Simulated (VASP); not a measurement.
Set up this calculation in VASP 6.6.1, as the native input.

```yaml
Task: relaxation of cell and atoms
Functional: PBE
Potentials_or_basis: VASP PAW PBE potentials, release 64 (Si, B, N)
Cutoff: 600 eV
k_mesh: 6 × 6 × 6
Occupations: gaussian, width 0.2 eV
Spin: no spin polarisation
Dipole_correction: no
Further_INCAR_settings: ALGO = Normal; EDIFF = 1e-07; IBRION = 2; EDIFFG = -0.08; NSW = 36; ISIF = 3
```

The structure of SiBN2 lies in POSCAR:

```
SiBN2
1.0
    3.7391719400      0.0000000000      0.0000000000
   -1.8695859700      3.2382178900      0.0000000000
    0.0000000000      0.0000000000      3.4376515500
Si B N
1 1 2
Direct
    0.0000000000      0.0000000000      0.0000000000
    0.0000000000      0.0000000000      0.5000000000
    0.3333333300      0.6666666700      0.5000000000
    0.6666666700      0.3333333300      0.5000000000
```

The cell was generated, and may not be a known phase.

These files were run (other wordings do the same):

INCAR

```
PREC     = Accurate       # precision mode
ENCUT    = 600            # plane-wave cutoff, eV
EDIFF    = 1E-7           # SCF threshold, eV
ISMEAR   = 0              # smearing method
SIGMA    = 0.2            # smearing width, eV
LREAL    = F              # projectors in reciprocal space
LASPH    = T              # aspherical terms in the spheres
NELM     = 120            # most SCF steps
ALGO     = Normal         # electronic algorithm
ISIF     = 3              # what is computed and relaxed
LWAVE    = F              # write WAVECAR
LCHARG   = F              # write CHGCAR
GGA      = PE             # functional
IBRION   = 2              # ionic algorithm
NSW      = 36             # ionic steps
EDIFFG   = -0.08          # ionic threshold
GGA_COMPAT= F            
NELMIN   = 4
```

KPOINTS

```
regular mesh
0
Gamma
  6 6 6
```

Potentials or basis: VASP PAW PBE potentials, release 64 (Si, B, N).

Command:

```sh
$ cat potpaw_PBE.64/Si/POTCAR potpaw_PBE.64/B/POTCAR potpaw_PBE.64/N/POTCAR > POTCAR
$ mpirun -np 1 vasp_std > vasp.out
```

It gave:

```json
{"Relaxed volume": "10.30 Å³/atom", "Relaxed cell": "a = 3.474 Å, b = 3.474 Å, c = 3.943 Å, α = 90.00°, β = 90.00°, γ = 120.00°", "Space group after relaxing (to 0.1 Å)": "P6/mmm (No. 191)", "Energy gained by relaxing": "262.6 meV/atom", "Ionic steps": "6", "Pressure after relaxing": "0.3 GPa", "Band gap on the k mesh": "zero (an odd number of electrons rules out a gap without spin polarisation)"}
```

Caveat: an odd number of electrons without spin polarisation forces a metal; a magnetic or distorted state may lie lower.

It took 81 s on 1 thread of Intel Xeon 8481C, on a shared host, peak memory 0.17 GiB.
